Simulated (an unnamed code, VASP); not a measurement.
# K: VASP beside the unnamed code

```
K
1.0
     9.44876    5.45524    1.55902
    -9.44876    5.45524    1.55902
     0.00000  -10.91049    1.55902
K
6
Direct
  0.42087 0.27044 0.00551
  0.00551 0.42087 0.27044
  0.27044 0.00551 0.42087
  0.57913 0.72956 0.99449
  0.99449 0.57913 0.72956
  0.72956 0.99449 0.57913
```

Alike in both runs: functional PBE; k mesh 9 × 9 × 9; occupations gaussian, width 0.1 eV; no spin polarisation.

The unnamed code relaxed the structure, and its values are those at the end. VASP's run is a single point on that final structure, the one shown.

```csv
,VASP,unnamed code
version,VASP 6.6.1,unnamed code
potentials or method,"VASP PAW PBE potentials, release 64 (K_sv), cutoff 520 eV","scalar-relativistic, plane waves, PAW"
valence electrons in the cell,54,54
```

```tsv
	VASP	unnamed code	unnamed code less VASP
gap on the k mesh at the Fermi level (eV)	none	none	-
pressure (GPa)	0.0	0.0	+0.01
```

A gap of «none» marks a metal or a gap that the smearing closes.
